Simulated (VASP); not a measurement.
Runs of VASP 6.6.1 on Tm3BF. The structure is that of space group Pm-3m (No. 221), or close to it. The cells are those of the table. The cell was built from a structure type or drawn by symmetry, and may not be a known phase.

```tsv
task	cell	k mesh	gap on the mesh (eV)	pressure (GPa)	relaxed volume (Å³/atom)
relaxation of cell and atoms	relaxed from a = 4.460 Å, 5 atoms	4 × 4 × 4	none	-0.2	20.17
single point	a = 4.460 Å, 5 atoms	4 × 4 × 4	none	8.2	-
single point	a = 4.547 Å, 5 atoms	8 × 8 × 8	none	3.5	-
relaxation of cell and atoms	relaxed from a = 4.541 Å, 5 atoms	8 × 8 × 8	none	-0.1	(a)
single point	a = 4.541 Å, 5 atoms	4 × 4 × 4	none	(b)	-
```

Alike in all rows: level PBE; potentials or basis VASP PAW PBE potentials, release 64 (Tm, B, F); no spin polarisation; cutoff (eV) 600; smearing gaussian 0.1 eV.

Problem. Fill in the values left out.

Solution. (a) 20.16; (b) -3.9.

Caveats: spin-orbit coupling is left out, which moves the levels of the heavy elements; an odd number of electrons without spin polarisation forces a metal; a magnetic or distorted state may lie lower; the run has no spin polarisation; semilocal functionals describe open f shells poorly, which spoils levels, moments and volumes; the cell stands under pressure (at least some runs); the cell stands under tension (at least some runs).

A k mesh can miss the band edges, and the runs leave out spin-orbit coupling on Tm.

A gap of «none» marks levels without a gap at the run's occupations.

Wall-clock times with 5 atoms in the input: PBE single point (3 runs), 91 s to 3.5 min each; PBE cell relaxation (2 runs), 5.3 to 22 min each. They ran on one MPI rank of Intel Xeon 6975P-C (Granite Rapids). Launch command: `mpirun -np 1 vasp_std > vasp.out`. The times give a sense of scale, and aren't a controlled comparison. The hosts were shared with other jobs, which can slow a run.
